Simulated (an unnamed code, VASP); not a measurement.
# One calculation of TaMo2Au2, two programs

File INCAR:

```
ALGO = Fast
EDIFF = 1E-6
EDIFFG = -0.04
ENCUT = 600
GGA = PE
IBRION = 2
ISIF = 3
ISMEAR = 0
LASPH = T
LCHARG = F
LREAL = F
LWAVE = F
NELM = 80
NSW = 90
PREC = Accurate
SIGMA = 0.1
```

Contents of KPOINTS:

```
k-points
0
Gamma
  6 6 4
```

The input POSCAR:

```
TaMo2Au2
1.0
    3.9902064300      0.0000000000      0.0000000000
   -1.9951032100      3.4556201300      0.0000000000
    0.0000000000      0.0000000000      7.0308927700
Ta Mo Au
1 2 2
Direct
    0.0000000000      0.0000000000      0.5000000000
    0.0000000000      0.0000000000      0.1653615400
    0.0000000000      0.0000000000      0.8346384600
    0.3333333300      0.6666666700      0.0000000000
    0.6666666700      0.3333333300      0.0000000000
```

Input for the unnamed code:

```yaml
crystal:
  lattice:
    - [3.99020643, 0.0, 0.0]
    - [-1.99510321, 3.45562013, 0.0]
    - [0.0, 0.0, 7.03089277]
  atoms:
    - { symbol: Ta, position: [0.0, 0.0, 0.5] }
    - { symbol: Mo, position: [0.0, 0.0, 0.16536154] }
    - { symbol: Mo, position: [0.0, 0.0, 0.83463846] }
    - { symbol: Au, position: [0.33333333, 0.66666667, 0.0] }
    - { symbol: Au, position: [0.66666667, 0.33333333, 0.0] }
basis:
  ecutwfc: 420
kpoints:
  mp_grid: { grid: [6, 6, 4] }
hamiltonian:
  xc: pbe
scf:
  occupations: { method: gaussian, width: 0.1 }
  lower_state_search: "off"
output:
  forces: true
  stress: true
  eigenvalues: true
relax:
  adjacent_minimum: "off"
  f_tol: 0.04
  max_steps: 70
  cell: { stress_tol: 0.4 }
```

Alike in both runs: task relaxation of cell and atoms; functional PBE; k mesh 6 × 6 × 4; occupations gaussian, width 0.1 eV; no spin polarisation.

```csv
,VASP,unnamed code
version,VASP 6.6.1,unnamed code
potentials or method,"VASP PAW PBE potentials, release 64 (Ta_pv, Mo_sv, Au)","scalar-relativistic, plane waves, PAW"
plane-wave cutoff (eV),600,420
valence electrons in the cell,61,79
```

The unnamed code gave:

| Property | Result |
| --- | --- |
| gap on the k mesh at the Fermi level, each at its own relaxed structure (eV) | none |
| relaxed volume (Å³/atom) | 25.32 |
| relaxed length of the cell vector where the two differ most in proportion (Å) | 7.204 |

Task: Which values does VASP return?

Result: gap on the k mesh at the Fermi level, each at its own relaxed structure (eV): none; relaxed volume (Å³/atom): 25.32; relaxed length of the cell vector where the two differ most in proportion (Å): 7.219.

A gap of «none» marks a metal or a gap that the smearing closes. VASP's potentials hold 61 valence electrons a cell and the unnamed code's 79, so a difference there can come from the potentials and not from the codes.

Neither program's run includes spin-orbit coupling. Noted on VASP's run: the volume moved by over 15 %.

How long it took:

|  | unnamed code | VASP |
| --- | --- | --- |
| wall time | 120 s | not given |
| run on | 1 thread | 1 core |
| processor | Arm Neoverse N1 | Intel Xeon 6975P-C (Granite Rapids) |
| launch command | `dft run input.yaml --threads 1 --pin off --max-ram 2560MiB --backend cpu --events-out ev --progress --plain --runs-dir out` | `mpirun -np 1 vasp_std > vasp.out` |

Each run was timed once on a shared host, so it is rough. The unnamed code's time covers its whole relaxation, of 9 steps. The unnamed code was a development build.
